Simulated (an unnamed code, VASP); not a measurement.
Hf3N2: VASP beside the unnamed code

Contents of INCAR:

```
PREC = Accurate ; ENCUT = 520
EDIFF = 1E-6 ; ISMEAR = 0
SIGMA = 0.1 ; LREAL = F
LASPH = T ; NELM = 100
ALGO = Normal ; ISIF = 2
LWAVE = F ; LCHARG = T
GGA = PS ; LELF = T
LVHAR = T ; NBANDS = 28
```

Contents of KPOINTS:

```
regular mesh
0
Gamma
  1 1 1
```

Contents of POSCAR:

```
Hf3N2
1.0
    1.5994260774      0.9234290764      7.7548432223
   -1.5994260774      0.9234290764      7.7548432223
    0.0000000000     -1.8468581527      7.7548432223
Hf N
3 2
Direct
    0.7794186600      0.7794186600      0.7794186600
    0.2205813400      0.2205813400      0.2205813400
    0.0000000000      0.0000000000      0.0000000000
    0.6119155300      0.6119155300      0.6119155300
    0.3880844700      0.3880844700      0.3880844700
```

Input for the unnamed code:

```yaml
crystal:
  lattice:
    - [1.5994260774, 0.9234290764, 7.7548432223]
    - [-1.5994260774, 0.9234290764, 7.7548432223]
    - [0.0, -1.8468581527, 7.7548432223]
  atoms:
    - { symbol: Hf, position: [0.77941866, 0.77941866, 0.77941866] }
    - { symbol: Hf, position: [0.22058134, 0.22058134, 0.22058134] }
    - { symbol: Hf, position: [0.0, 0.0, 0.0] }
    - { symbol: "N", position: [0.61191553, 0.61191553, 0.61191553] }
    - { symbol: "N", position: [0.38808447, 0.38808447, 0.38808447] }
basis:
  ecutwfc: 420
kpoints:
  mp_grid: { grid: [1, 1, 1] }
hamiltonian:
  xc: pbesol
scf:
  occupations: { method: gaussian, width: 0.1 }
output:
  forces: true
  stress: true
  eigenvalues: true
```

Alike in both runs: task single point; functional PBEsol; k mesh 1 × 1 × 1; occupations gaussian, width 0.1 eV; no spin polarisation.

```csv
,VASP,unnamed code
version,VASP 6.6.1,unnamed code
potentials or method,"VASP PAW PBE potentials, release 64 (Hf_pv, N)","scalar-relativistic, plane waves, PAW"
plane-wave cutoff (eV),520,420
valence electrons in the cell,40,88
```

|  | VASP | unnamed code | unnamed code less VASP |
| --- | --- | --- | --- |
| pressure (GPa) | 23.9 | 23.7 | -0.20 |
| traceless stress, the component that is largest in VASP (GPa) | -4.98 | -2.48 | +2.497 |
| rms of the force components (eV/Å) | 1.633 | 1.575 | -0.0580 |

VASP's potentials were made for PBE, not for PBEsol. Atom by atom the forces differ by 0.058 eV/Å (rms over components). VASP's potentials hold 40 valence electrons a cell and the unnamed code's 88, so a difference there can come from the potentials and not from the codes.

The k mesh is coarse, so the values compare programs but aren't converged. Neither program's run includes spin-orbit coupling.

How long it took:

|  | VASP | unnamed code |
| --- | --- | --- |
| wall time | not given | 0.54 s |
| run on | 1 core | 1 thread |
| processor | Intel Xeon Platinum 8488C (Sapphire Rapids) | Intel Xeon 6975P-C (Granite Rapids) |
| launch command | `mpirun -np 1 vasp_gam > vasp.out` | `dft run input.yaml --threads 1 --pin off --max-ram 2560MiB --backend cpu --events-out ev --progress --plain --runs-dir out` |

Each run was timed once on a host shared with other jobs, which can slow it. A run may also have computed things that aren't shown. The unnamed code was a development build.
